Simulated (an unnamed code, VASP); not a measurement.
One calculation of ZrS, two programs

```
Zr S
1.0
     0.00000    2.57783    2.57783
     2.57783    0.00000    2.57783
     2.57783    2.57783    0.00000
Zr S
1 1
Direct
  0.00000 0.00000 0.00000
  0.50000 0.50000 0.50000
```

Alike in both runs: functional r2SCAN; k mesh 11 × 11 × 11; occupations fermi-dirac, width 0.1 eV; no spin polarisation.

The unnamed code relaxed the structure, and its values are those at the end. VASP's run is a single point on that final structure, the one shown.

```csv
,VASP,unnamed code
version,VASP 6.6.1,unnamed code
potentials or method,"VASP PAW PBE potentials, release 64 (Zr_sv, S), cutoff 520 eV",PAW plane waves
valence electrons in the cell,18,18
```

```tsv
	VASP	unnamed code	unnamed code less VASP
pressure (GPa)	6.3	6.3	+0.06
```

VASP's potentials were made for PBE, not for r2SCAN. The functional is the same, so the differences come from potentials, cutoffs and numerics. The unnamed code's warnings: stress scf threshold loose.

How long it took:

- unnamed code: 6.1 s of wall time on 2 threads of an Arm Neoverse V1, started by `dft run input.yaml --threads 2 --pin off --max-ram 5632MiB --backend cpu --events-out ev --progress --plain --runs-dir out`.

Each time is that of a single run on a shared host, so it is rough. The unnamed code's time covers its whole relaxation. The unnamed code was a development build. These times show the scale of the cost.
